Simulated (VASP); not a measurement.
Input of a VASP 6.6.1 run:

Contents of INCAR:

```
SYSTEM = SnO
PREC = Accurate
ENCUT = 520
EDIFF = 1E-6
ISMEAR = 0
SIGMA = 0.15
LREAL = .False.
LASPH = .True.
NELM = 100
ALGO = Normal
ISIF = 2
LWAVE = .False.
LCHARG = .False.
GGA = PS
IVDW = 12
NBANDS = 28
```

The input KPOINTS:

```
Automatic mesh
0
Gamma
  14 14 12
  0 0 0
```

POSCAR

```
SnO
1.0
    3.8540886645      0.0000000000      0.0000000000
    0.0000000000      3.8540886645      0.0000000000
    0.0000000000      0.0000000000      4.7061646161
Sn O
2 2
Direct
    0.0000000000      0.5000000000      0.2385000000
    0.5000000000      0.0000000000      0.7615000000
    0.0000000000      0.0000000000      0.0000000000
    0.5000000000      0.5000000000      0.0000000000
```

Potentials or basis: VASP PAW PBE potentials, release 64 (Sn_d, O).

Launch:

```sh
$ cat potpaw_PBE.64/Sn_d/POTCAR potpaw_PBE.64/O/POTCAR > POTCAR
$ mpirun -np 1 vasp_std > vasp.out
```

Q: Estimate the band gap on the k mesh.

A: 0.19 eV (least direct gap 1.83 eV).

Q: What does it give for the pressure?

A: -2.5 GPa.

Forces in eV/Å, atoms in the order of the input:
```
Sn   0.000  0.000  0.309
Sn   0.000  0.000 -0.309
O    0.000  0.000  0.000
O    0.000  0.000  0.000
```

Caveat: semilocal functionals underestimate gaps, and a narrow one can read as zero; the PAW data sets were made with another functional, which shifts forces and pressure a little; spin-orbit coupling is left out, which moves the levels of the heavy elements. A k mesh can miss the band edges.

Time and hardware: the PBEsol+D3(BJ) single point behind this (4 atoms in its input) took 11 min of wall time on one MPI rank of Intel Xeon 8259CL. The host was shared with other jobs.
